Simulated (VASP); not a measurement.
## SbP: single point with PBE+D3(BJ)

System: SbP, a slab with vacuum.

```
CELL_PARAMETERS angstrom
3.70400 0.00000 0.00000
-1.85200 3.20776 0.00000
0.00000 0.00000 28.00000
ATOMIC_POSITIONS crystal
P 0.33333 0.66667 0.51655
Sb 0.66667 0.33333 0.48345
```

```json
{"Program": "VASP 6.6.1", "Task": "single point", "Functional": "PBE", "Dispersion": "D3(BJ)", "Potentials or basis": "VASP PAW PBE potentials, release 64 (P, Sb)", "Cutoff": "400 eV", "k mesh": "9 × 9 × 1", "Occupations": "gaussian, width 0.02 eV", "Spin": "no spin polarisation"}
```

```json
{
  "Largest force": "5.203 eV/Å",
  "Band gap on the k mesh": "zero (bands 5 and 6 overlap by 0.03 eV)",
  "Dispersion energy per atom": "-0.227 eV"
}
```

Forces on the atoms (eV/Å):
```
P    0.000  0.000  5.203
Sb   0.000  0.000 -5.203
```

Levels at points of the mesh, in eV from the Fermi level:
```
           k point  band 1  band 2  band 3  band 4  band 5  band 6  band 7  band 8  band 9  band 10
(0.00, 0.00, 0.00)  -14.97   -6.09   -2.78   -2.78   -0.35    0.45    2.00    2.00    4.13     4.57
```

It took 48 s on 1 thread of Intel Xeon 8481C (shared host), peak memory 0.32 GiB.

Caveat: spin-orbit coupling is left out, which moves the levels of the heavy elements.
